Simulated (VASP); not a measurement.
**CaO: single point with PBE**

CaO:

```
Ca O
1.0
     0.00000    4.86706    4.86706
     4.86706    0.00000    4.86706
     4.86706    4.86706    0.00000
Ca O
8 8
Direct
  0.00384 0.00455 0.96548
  0.99006 0.00727 0.49660
  0.00071 0.47353 0.03292
  0.97596 0.53013 0.49453
  0.51578 0.96929 0.00763
  0.48559 0.98756 0.48762
  0.49790 0.51709 0.98463
  0.44650 0.50774 0.53758
  0.22653 0.24248 0.28131
  0.25634 0.22513 0.77558
  0.25258 0.75902 0.23862
  0.20082 0.74768 0.76408
  0.76001 0.23117 0.24214
  0.75111 0.29737 0.70028
  0.74523 0.74245 0.24152
  0.75587 0.76664 0.73038
```

```yaml
Program: VASP 6.6.1
Task: single point
Functional: PBE
Potentials_or_basis: VASP PAW PBE potentials, release 64 (Ca_sv, O)
Cutoff: 520 eV
k_mesh: 2 × 2 × 2
Occupations: fermi-dirac, width 0.112 eV
Spin: no spin polarisation
Dipole_correction: no
Further_INCAR_settings: LREAL = Auto; ALGO = Normal; EDIFF = 1e-06; NBANDS = 78
```

```json
{
 "Pressure": "0.6 GPa",
 "Largest force": "1.824 eV/Å",
 "Band gap on the k mesh": "3.57 eV"
}
```

Forces in eV/Å, atoms in the order of the input:
```
Ca   1.512  0.473  0.043
Ca   0.040 -0.984 -0.299
Ca  -0.256 -0.638 -0.554
Ca  -0.714  0.335  0.196
Ca   0.175 -1.196  0.126
Ca   0.831  0.424  1.367
Ca   0.057  0.985 -0.458
Ca  -1.795  0.181  0.269
O   -0.529  0.041  1.004
O   -0.108 -0.614  0.238
O   -0.351  0.149 -0.353
O   -0.423  0.929  1.031
O    0.095 -0.902 -0.289
O    0.683  0.761 -1.264
O    0.659  0.111  0.145
O    0.126 -0.056 -1.203
```

Stress tensor (GPa, compression positive):
```
 0.40  0.09 -0.12
 0.09  0.45 -0.10
-0.12 -0.10  0.95
```

Levels at points of the mesh, in eV from the valence-band top:
| k point | band 61 | band 62 | band 63 | band 64 | band 65 | band 66 | band 67 | band 68 |
| --- | --- | --- | --- | --- | --- | --- | --- | --- |
| (0.00, 0.00, 0.00) | -0.35 | -0.11 | -0.06 | 0.00 | 3.57 | 3.60 | 3.64 | 4.13 |
| (0.50, 0.00, 0.00) | -0.63 | -0.56 | -0.38 | -0.37 | 4.67 | 4.80 | 4.99 | 5.21 |
| (0.00, 0.50, 0.00) | -0.64 | -0.60 | -0.44 | -0.31 | 4.80 | 4.83 | 4.90 | 5.16 |
| (0.00, 0.00, 0.50) | -0.65 | -0.52 | -0.46 | -0.33 | 4.81 | 4.83 | 4.92 | 5.07 |
| (0.50, 0.50, 0.50) | -0.62 | -0.57 | -0.36 | -0.31 | 4.69 | 4.83 | 4.93 | 5.17 |
| (0.50, 0.50, 0.00) | -0.39 | -0.31 | -0.28 | -0.19 | 4.45 | 4.64 | 5.50 | 5.58 |
| (0.00, 0.50, 0.50) | -0.39 | -0.35 | -0.33 | -0.27 | 4.38 | 4.75 | 5.40 | 5.58 |
| (0.50, 0.00, 0.50) | -0.41 | -0.37 | -0.26 | -0.19 | 4.41 | 4.53 | 5.48 | 5.60 |

Wall time 8.8 min on 1 thread of AMD EPYC 7R43 64-Core Processor (Zen 3), on a shared host, peak memory 0.38 GiB.

Caveat: the k points lie up to 0.56 Å⁻¹ apart; the atoms stand as in a frame of molecular dynamics; forces of over 1 eV/Å act on the atoms, so gaps and moduli don't describe the material at rest. Expect the measured gap to be larger: semilocal functionals such as PBE lack the derivative discontinuity.
